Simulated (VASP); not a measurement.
C: single point with PBE-based screened hybrid with 25 % exact exchange

System: C, a slab with vacuum.

```xyz
4
Lattice="2.4562 0.0000 0.0000 -1.2281 2.1272 0.0000 0.0000 0.0000 24.1340" Properties=species:S:1:pos:R:3 pbc="T T T"
C     1.2281    0.7091   13.7678
C     0.0000    1.4181   10.3661
C     0.0000    0.0000   10.3663
C     0.0000    0.0000   13.7677
```

```
Program             : VASP 6.6.1
Task                : single point
Functional          : PBE-based screened hybrid with 25 % exact exchange
Potentials or basis : VASP PAW PBE potentials, release 64 (C)
Cutoff              : 520 eV
k mesh              : 6 × 6 × 1
Occupations         : fermi-dirac, width 0.05 eV
Spin                : no spin polarisation
```

```yaml
Largest_force: 0.055 eV/Å
Band_gap_on_the_k_mesh: zero (filled and empty bands touch)
```

Forces in eV/Å, atoms in the order of the input:
```
C    0.000  0.000  0.055
C    0.000  0.000 -0.055
C    0.000  0.000  0.020
C    0.000  0.000 -0.020
```

Levels at points of the mesh, in eV from the Fermi level:
```csv
k point,band 6,band 7,band 8,band 9,band 10,band 11
"(0.00, 0.00, 0.00)",-4.02,-4.01,-4.01,3.66,4.01,4.51
"(0.50, 0.00, 0.00)",-7.70,-3.12,-2.74,1.93,2.30,8.19
```

Run time: 23 min on 1 thread of Intel(R) Xeon(R) Platinum 8375C CPU @ 2.90GHz (Ice Lake), with other jobs on the host, peak memory 0.32 GiB.

Caveat: the k points lie up to 0.49 Å⁻¹ apart; there is no dipole correction, which matters where the two faces differ; the PAW data sets were made with another functional, which shifts forces and pressure a little.
